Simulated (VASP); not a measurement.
Here is a VASP 6.6.1 calculation.

Contents of INCAR:

```
SYSTEM = CdS
PREC = Accurate
ENCUT = 500
EDIFF = 1E-8
ISMEAR = 0
SIGMA = 0.01
LREAL = .FALSE.
LASPH = .TRUE.
NELM = 120
ALGO = Normal
ISIF = 2
LWAVE = .FALSE.
LCHARG = .FALSE.
GGA = PE
IBRION = 8
NSW = 1
LEPSILON = .TRUE.
GGA_COMPAT = .FALSE.
```

Contents of KPOINTS:

```
Automatic mesh
0
G
  8 8 8
  0 0 0
```

File POSCAR:

```
CdS
1.0
    0.0000000000      2.9633438497      2.9633438497
    2.9633438497      0.0000000000      2.9633438497
    2.9633438497      2.9633438497      0.0000000000
Cd S
1 1
Direct
    0.0000000000      0.0000000000      0.0000000000
    0.7500000000      0.7500000000      0.7500000000
```

Potentials or basis: VASP PAW PBE potentials, release 64 (Cd, S).

Command:

```sh
$ cat potpaw_PBE.64/Cd/POTCAR potpaw_PBE.64/S/POTCAR > POTCAR
$ mpirun -np 1 vasp_std > vasp.out
```

(1) Predict the electronic dielectric tensor (diagonal).

(2) Estimate the Born charges (mean of the diagonal).

(3) What does it give for the highest phonon frequency at Γ, LO-TO splitting left out?

## Answers

(1) 6.70.

(2) Cd +2.26; S -2.26 e.

(3) 219 cm⁻¹.

Time and hardware: the PBE phonon run behind this took 3.8 min (wall time) on one MPI rank of Intel Xeon 8481C. The host was shared, so the time is rough.
